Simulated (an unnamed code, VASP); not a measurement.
**TiHg in VASP and in the unnamed code**

```
CELL_PARAMETERS angstrom
2.92859 0.00000 0.00000
0.00000 2.92859 0.00000
0.00000 0.00000 4.02659
ATOMIC_POSITIONS crystal
Ti 0.50000 0.50000 0.50000
Hg 0.00000 0.00000 0.00000
```

Alike in both runs: functional LDA; k mesh 14 × 14 × 10; occupations gaussian, width 0.1 eV; no spin polarisation.

The unnamed code relaxed the structure, and its values are those at the end. VASP's run is a single point on that final structure, the one shown.

|  | VASP | unnamed code |
| --- | --- | --- |
| version | VASP 6.6.1 | unnamed code |
| potentials or method | VASP PAW LDA potentials, release 64 (Ti_sv, Hg) | scalar-relativistic, plane waves, PAW |
| plane-wave cutoff (eV) | 520 | 420 |
| valence electrons in the cell | 24 | 32 |

```tsv
	VASP	unnamed code	unnamed code less VASP
gap on the k mesh at the Fermi level (eV)	none	none	-
pressure (GPa)	1.1	0.0	-1.12
```

LDA's correlation is that of Perdew and Zunger in VASP and of Perdew and Wang (1992) in the unnamed code. A gap of «none» marks a metal or a gap that the smearing closes. VASP's potentials hold 24 valence electrons a cell and the unnamed code's 32, so a difference there can come from the potentials and not from the codes.

Neither program's run includes spin-orbit coupling.

Cost of the runs:

- unnamed code: 41 s of wall time on 1 thread of an Arm Neoverse V2, started by `dft run input.yaml --threads 1 --pin off --max-ram 2560MiB --backend cpu --events-out ev --progress --plain --runs-dir out`.

Each run was timed once on a shared host, so it is rough. The unnamed code's time covers its whole relaxation, of 6 steps. The unnamed code was a development build. These times show the scale of the cost.
